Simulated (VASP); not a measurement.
# BaTiO3 (P4mm) in VASP: single point with r2SCAN

Aim: the single point of BaTiO3 with r2SCAN.

Program: VASP 6.6.1. These are calculated values, not measurements. Logs are shortened: lines on timing, memory, paths and dates and some standing lists are left out, and cuts for length are marked.

**1. The cell of the first run**

It takes space group P4mm (No. 99, tetragonal). Conventional cell: a = 4.000 Å, b = 4.000 Å, c = 4.018 Å, α = 90.00°, β = 90.00°, γ = 90.00°. Ba (site symmetry 4mm) has 12 O at 2.79 to 2.88 Å and 8 Ti at 3.45 to 3.49 Å within 3.7 Å. Within 2.5 Å of Ti (site symmetry 4mm) lie 6 O at 1.89 to 2.13 Å. Within 2.5 Å of O (site symmetry 4mm) lie 2 Ti at 1.89 to 2.13 Å. Within 2.9 Å of O (site symmetry 2mm) lie 2 Ti at 2.00 Å and 4 Ba at 2.79 to 2.88 Å and 8 O at 2.83 to 2.84 Å.

**2. Single point, r2SCAN, collinear spin**

POSCAR reads:

```
BaTiO3
1.0
    3.9998000000      0.0000000000      0.0000000000
    0.0000000000      3.9998000000      0.0000000000
    0.0000000000      0.0000000000      4.0180000000
Ba Ti O
1 1 3
Direct
    0.0000000000      0.0000000000      0.0000000000
    0.5000000000      0.5000000000      0.4900000000
    0.5000000000      0.5000000000      0.0190000000
    0.5000000000      0.0000000000      0.5170000000
    0.0000000000      0.5000000000      0.5170000000
```

INCAR.step1 reads:

```
SYSTEM = BaTiO3
ALGO     = Normal         ! electronic algorithm
EDIFF    = 1E-5           ! SCF threshold, eV
ENCUT    = 660            ! plane-wave cutoff, eV
GGA      = PE             ! functional
GGA_COMPAT= .False.      
ISMEAR   = 0              ! smearing method
ISPIN    = 2              ! spin polarisation
LASPH    = .True.         ! aspherical terms in the spheres
LCHARG   = .False.        ! write CHGCAR
LMAXMIX  = 4              ! l up to which the mixer works
LREAL    = .False.        ! projectors in reciprocal space
LWAVE    = .True.         ! write WAVECAR
MAGMOM   = 0 1 0 0 0      ! initial moments
NBANDS   = 32             ! bands
NELM     = 200            ! most SCF steps
PREC     = Accurate       ! precision mode
SIGMA    = 0.1            ! smearing width, eV
```

INCAR.step2 reads:

```
SYSTEM = BaTiO3
ALGO     = Normal         ! electronic algorithm
EDIFF    = 1E-6           ! SCF threshold, eV
ENCUT    = 660            ! plane-wave cutoff, eV
GGA_COMPAT= .False.      
ISIF     = 2              ! what is computed and relaxed
ISMEAR   = 0              ! smearing method
ISPIN    = 2              ! spin polarisation
ISTART   = 1            
LASPH    = .True.         ! aspherical terms in the spheres
LCHARG   = .False.        ! write CHGCAR
LMAXMIX  = 4              ! l up to which the mixer works
LMIXTAU  = .True.       
LORBIT   = 11             ! projections on sites
LREAL    = .False.        ! projectors in reciprocal space
LWAVE    = .False.        ! write WAVECAR
MAGMOM   = 0 1 0 0 0      ! initial moments
METAGGA  = R2SCAN         ! meta-GGA
NBANDS   = 32             ! bands
NELM     = 200            ! most SCF steps
PREC     = Accurate       ! precision mode
SIGMA    = 0.1            ! smearing width, eV
```

KPOINTS reads:

```
k-points
0
Gamma
  4 4 4
  0 0 0
```

Potentials or basis: VASP PAW PBE potentials, release 64 (Ba_sv, Ti_sv, O).

The run is started by

```
$ cat potpaw_PBE.64/Ba_sv/POTCAR potpaw_PBE.64/Ti_sv/POTCAR potpaw_PBE.64/O/POTCAR > POTCAR
$ cp INCAR.step1 INCAR
$ mpirun -np 1 vasp_std > vasp.out
$ cp INCAR.step2 INCAR
$ mpirun -np 1 vasp_std > vasp.out
```

OUTCAR:

```text
SYSTEM = BaTiO3
   EDIFF = 1E-6
   ENCUT = 660
   ISIF = 2
   ISMEAR = 0
   ISPIN = 2
   ISTART = 1
   LASPH = .True.
   LORBIT = 11
   LREAL = .False.
   METAGGA = R2SCAN
   NELM = 200
   PREC = Accurate

 ion  position               nearest neighbor table
   1  0.000  0.000  0.000-   4 2.79   5 2.79   5 2.79   4 2.79   3 2.83   3 2.83   3 2.83   3 2.83
                             4 2.88   5 2.88   5 2.88   4 2.88   2 3.45   2 3.45   2 3.45   2 3.45
   2  0.500  0.500  0.490-   3 1.89   4 2.00   5 2.00   4 2.00   5 2.00   3 2.13   1 3.45   1 3.45
                             1 3.45   1 3.45   1 3.49   1 3.49   1 3.49   1 3.49
   3  0.500  0.500  0.019-   2 1.89   2 2.13   1 2.83   1 2.83   1 2.83   1 2.83
   4  0.500  0.000  0.517-   2 2.00   2 2.00   1 2.79   1 2.79   1 2.88   1 2.88
   5  0.000  0.500  0.517-   2 2.00   2 2.00   1 2.79   1 2.79   1 2.88   1 2.88

  LATTYP: Found a simple tetragonal cell.
 ALAT       =     3.9998000000
 C/A-ratio  =     1.0045502275

  Lattice vectors:

 A1 = (   3.9998000000,   0.0000000000,   0.0000000000)
 A2 = (   0.0000000000,   3.9998000000,   0.0000000000)
 A3 = (   0.0000000000,   0.0000000000,   4.0180000000)

Analysis of symmetry for initial positions (statically):
=====================================================================
 Subroutine PRICEL returns:
 Original cell was already a primitive cell.

 Routine SETGRP: Setting up the symmetry group for a
 simple tetragonal supercell.

 Subroutine GETGRP returns: Found  8 space group operations
 (whereof  8 operations were pure point group operations)
 out of a pool of 16 trial point group operations.

The static configuration has the point symmetry C_4v.

Analysis of symmetry for dynamics (positions and initial velocities):
=====================================================================
 Subroutine PRICEL returns:
 Original cell was already a primitive cell.

 Routine SETGRP: Setting up the symmetry group for a
 simple tetragonal supercell.

 Subroutine GETGRP returns: Found  8 space group operations
 (whereof  8 operations were pure point group operations)
 out of a pool of 16 trial point group operations.

The dynamic configuration has the point symmetry C_4v.

Analysis of structural, dynamic, and magnetic symmetry:
=====================================================================
 Subroutine PRICEL returns:
 Original cell was already a primitive cell.

 Routine SETGRP: Setting up the symmetry group for a
 simple tetragonal supercell.

 Subroutine GETGRP returns: Found  8 space group operations
 (whereof  8 operations were pure point group operations)
 out of a pool of 16 trial point group operations.

The overall configuration has the point symmetry C_4v.

 Subroutine INISYM returns: Found  8 space group operations
 (whereof  8 operations are pure point group operations),
 and found     1 'primitive' translations

----------------------------------------------------------------------------------------

                                     Primitive cell

  volume of cell :      64.2816

  direct lattice vectors                    reciprocal lattice vectors
     3.999800000  0.000000000  0.000000000     0.250012501  0.000000000  0.000000000
     0.000000000  3.999800000  0.000000000     0.000000000  0.250012501  0.000000000
     0.000000000  0.000000000  4.018000000     0.000000000  0.000000000  0.248880040

  length of vectors
     3.999800000  3.999800000  4.018000000     0.250012501  0.250012501  0.248880040

  position of ions in fractional coordinates (direct lattice)
     0.000000000  0.000000000  0.000000000
     0.500000000  0.500000000  0.490000000
     0.500000000  0.500000000  0.019000000
     0.500000000  0.000000000  0.517000000
     0.000000000  0.500000000  0.517000000

  ion indices of the primitive-cell ions
   primitive index   ion index
                 1           1
                 2           2
                 3           3
                 4           4
                 5           5

----------------------------------------------------------------------------------------

 KPOINTS: k-points

Automatic generation of k-mesh.
 Grid dimensions read from file:
 generate k-points for:    4    4    4

 Generating k-lattice:

  Cartesian coordinates                     Fractional coordinates (reciprocal lattice)
     0.062503125  0.000000000  0.000000000     0.250000000  0.000000000  0.000000000
     0.000000000  0.062503125  0.000000000     0.000000000  0.250000000  0.000000000
     0.000000000  0.000000000  0.062220010     0.000000000  0.000000000  0.250000000

  Length of vectors
     0.062503125  0.062503125  0.062220010

  Shift w.r.t. Gamma in fractional coordinates (k-lattice)
     0.000000000  0.000000000  0.000000000

 Subroutine IBZKPT returns following result:
 ===========================================

 Found     18 irreducible k-points:

 Following reciprocal coordinates:
            Coordinates               Weight
  0.000000  0.000000  0.000000      1.000000
  0.250000  0.000000  0.000000      4.000000
  0.500000  0.000000  0.000000      2.000000
  0.250000  0.250000  0.000000      4.000000
  0.500000  0.250000  0.000000      4.000000
  0.500000  0.500000  0.000000      1.000000
[... 10 lines left out ...]
  0.500000  0.250000  0.500000      4.000000
  0.500000  0.500000  0.500000      1.000000
   k-points           NKPTS =     18   k-points in BZ     NKDIM =     18   number of bands    NBANDS=     32
   number of dos      NEDOS =    301   number of ions     NIONS =      5
   total plane-waves  NPLWV =  46656
   dimension x,y,z NGX =    36 NGY =   36 NGZ =   36
   dimension x,y,z NGXF=    72 NGYF=   72 NGZF=   72
   ions per type =               1   1   3
   NGX,Y,Z   is equivalent  to a cutoff of  14.96, 14.96, 14.90 a.u.
   NGXF,Y,Z  is equivalent  to a cutoff of  29.93, 29.93, 29.79 a.u.
 SYSTEM =  BaTiO3
   PREC   = accura    normal or accurate (medium, high low for compatibility)
   ISTART =      1    job   : 0-new  1-cont  2-samecut
   ICHARG =      0    charge: 1-file 2-atom 10-const
   ISPIN  =      2    spin polarized calculation?
   LNONCOLLINEAR =      F non collinear calculations
   LSORBIT =      F    spin-orbit coupling
   LASPH  =      T    aspherical Exc in radial PAW
   ENCUT  =  660.0 eV  48.51 Ry    6.96 a.u.   8.38  8.38  8.42*2*pi/ulx,y,z
   NELM   =    200;   NELMIN=  2; NELMDL=  0     # of ELM steps
   EDIFF  = 0.1E-05   stopping-criterion for ELM
   LREAL  =      F    real-space projection
   EDIFFG = 0.1E-04   stopping-criterion for IOM
   NSW    =      0    number of steps for IOM
   IBRION =     -1    ionic relax: 0-MD 1-quasi-New 2-CG
   NFREE  =      0    steps in history (QN), initial steepest desc. (CG)
   ISIF   =      2    stress and relaxation
   ISYM   =      2    0-nonsym 1-usesym 2-fastsym
   POTIM  = 0.5000    time-step for ionic-motion
   TEBEG  =    0.0;   TEEND  =   0.0 temperature during run
   PSTRESS=    0.0 pullay stress
   NELECT =      40.0000    total number of electrons
   NUPDOWN=      -1.0000    fix difference up-down
   EMIN   =  10.00;   EMAX   =-10.00  energy-range for DOS
   EFERMI =   0.00;   METHOD = LEGACY
   ISMEAR =     0;   SIGMA  =   0.10  broadening in eV -4-tet -1-fermi 0-gaus
   EFERMI_NEDOS =   21; number of points for ismear=-14 and -15
   IALGO  =     38    algorithm
   IMIX   =      4    mixing-type and parameters
     AMIX     =   0.40;   BMIX     =  1.00
     AMIX_MAG =   1.60;   BMIX_MAG =  1.00
  volume/ion in A,a.u.               =      12.86        86.76
  Fermi-wavevector in a.u.,A,eV,Ry     =   1.397653  2.641181 26.578078  1.953434
  Thomas-Fermi vector in A             =   2.520888
   LORBIT       =     11    0 simple, 1 ext, 2 COOP (PROOUT), +10 PAW based schemes
   METAGGA = R2SCAN    functional components
   LHFCALC =     F    Hartree Fock is set to
   AEXX    =    0.0000 exact exchange contribution
   IVDW    =     0    specifies the selected vdW correction
   LEPSILON=     F    determine dielectric tensor
   LRPA    =     F    only Hartree local field effects (RPA)
 spin polarized calculation
 Gauss-broadening in eV      SIGMA  =   0.10
  energy-cutoff  :      660.00
  volume of cell :       64.28
 maximum number of plane-waves:      2517
 NGX is ok and might be reduce to    36

 number of electron      39.9999999 magnetization      -0.0000000

 number of electron      39.9999999 magnetization       0.0000000

 Free energy of the ion-electron system (eV)
  ---------------------------------------------------
  ext. energy  EPLUGINS =         0.00000000
  ---------------------------------------------------
  free energy    TOTEN  =       -74.24982241 eV

  energy without entropy =      -74.24982241  energy(sigma->0) =      -74.24982241

 E-fermi :   4.1763     XC(G=0): -11.8987

 val. band max:        3.5455579471   @ k =   0.5000   0.5000   0.5000
 cond. band min:       5.7008140836   @ k =   0.0000   0.0000   0.0000
 fundamental gap:      2.1552561365
 Fermi energy:         4.1763342859

 spin component 1

 k-point     1 :       0.0000    0.0000    0.0000
  band No.  band energies     occupation
      1     -55.3085      1.00000
      2     -30.4967      1.00000
      3     -30.4651      1.00000
      4     -30.4651      1.00000
      5     -21.9737      1.00000
      6     -14.3461      1.00000
[... 24 lines left out ...]
     31      12.7008      0.00000
     32      19.1685      0.00000
[... 563 lines left out ...]
      1     -55.3052      1.00000
      2     -30.5463      1.00000
      3     -30.5174      1.00000
      4     -30.5174      1.00000
      5     -21.6977      1.00000
      6     -13.5401      1.00000
[... 24 lines left out ...]
     31      17.2165      0.00000
     32      19.6291      0.00000
 Fermi energy:         4.1763342859

 spin component 2

 k-point     1 :       0.0000    0.0000    0.0000
  band No.  band energies     occupation
      1     -55.3085      1.00000
      2     -30.4967      1.00000
      3     -30.4651      1.00000
      4     -30.4651      1.00000
      5     -21.9737      1.00000
      6     -14.3461      1.00000
[... 24 lines left out ...]
     31      12.7008      0.00000
     32      19.1685      0.00000
[... 564 lines left out ...]
      2     -30.5463      1.00000
      3     -30.5174      1.00000
      4     -30.5174      1.00000
      5     -21.6977      1.00000
      6     -13.5401      1.00000
[... 24 lines left out ...]
     31      17.2165      0.00000
     32      19.6291      0.00000

------------------------ aborting loop because EDIFF is reached ----------------------------------------

  FORCE on cell =-STRESS in cart. coord.  units (eV):
  Direction    XX          YY          ZZ          XY          YZ          ZX
  --------------------------------------------------------------------------------------
  -------------------------------------------------------------------------------------
  Total        0.2808651      0.2808651      0.6733941      0.0000000     -0.0000000      0.0000000
  in kB        7.0003832      7.0003832     16.7839209      0.0000000     -0.0000000      0.0000000
  external PRESSURE =      10.2615624 kB  Pullay stress =       0.0000000 kB

 VOLUME and BASIS-vectors are now :
 -----------------------------------------------------------------------------
  energy-cutoff  :      660.00
  volume of cell :       64.28
      direct lattice vectors                 reciprocal lattice vectors
     3.999800000  0.000000000  0.000000000     0.250012501  0.000000000  0.000000000
     0.000000000  3.999800000  0.000000000     0.000000000  0.250012501  0.000000000
     0.000000000  0.000000000  4.018000000     0.000000000  0.000000000  0.248880040

 POSITION                                       TOTAL-FORCE (eV/Angst)
 -----------------------------------------------------------------------------------
      0.00000      0.00000      0.00000         0.000000      0.000000      0.080745
      1.99990      1.99990      1.96882         0.000000      0.000000     -0.157060
      1.99990      1.99990      0.07634         0.000000     -0.000000      0.337192
      1.99990      0.00000      2.07731         0.000000      0.000000     -0.130438
      0.00000      1.99990      2.07731        -0.000000      0.000000     -0.130438
 -----------------------------------------------------------------------------------
    total drift:                                0.000000      0.000000      0.010633

  FREE ENERGIE OF THE ION-ELECTRON SYSTEM (eV)
  ---------------------------------------------------
  free  energy   TOTEN  =       -74.2498224058 eV

  energy  without entropy=      -74.2498224058  energy(sigma->0) =      -74.24982241

 total charge

# of ion       s       p       d       tot
------------------------------------------
    1        2.018   5.670   0.305   7.993
    2        2.208   6.270   1.649  10.127
    3        1.566   3.503   0.000   5.069
    4        1.563   3.502   0.000   5.066
    5        1.563   3.502   0.000   5.066
--------------------------------------------------
tot          8.918  22.448   1.954  33.319

 magnetization (x)

# of ion       s       p       d       tot
------------------------------------------
    1        0.000  -0.000   0.000  -0.000
    2        0.000  -0.000  -0.000  -0.000
    3        0.000   0.000   0.000   0.000
    4        0.000  -0.000   0.000  -0.000
    5        0.000  -0.000   0.000  -0.000
--------------------------------------------------
tot          0.000  -0.000  -0.000  -0.000
```

Wall time 12 min (1 thread of Oxide Virtual Turin-like, shared host); peak memory 0.28 GiB.

What came out:

```yaml
Free_energy: -74.2498 eV
Pressure: 1.0 GPa
Largest_force: 0.337 eV/Å
Band_gap_on_the_k_mesh: 2.16 eV (least direct gap 2.45 eV)
Net_moment: 0.00 μB per cell
Valence_electrons_inside_the_program's_atomic_spheres: Ba 7.99; Ti 10.13; O 5.07
```

Forces on the atoms (eV/Å):
```
Ba   0.000  0.000  0.081
Ti   0.000  0.000 -0.157
O    0.000  0.000  0.337
O    0.000  0.000 -0.130
O    0.000  0.000 -0.130
```

Stress tensor (GPa, compression positive):
```
0.70 0.00 0.00
0.00 0.70 0.00
0.00 0.00 1.68
```

Caveat: the PAW data sets were made with another functional, which shifts forces and pressure a little; spin-orbit coupling is left out, which moves the levels of the heavy elements. A k mesh can miss the band edges.
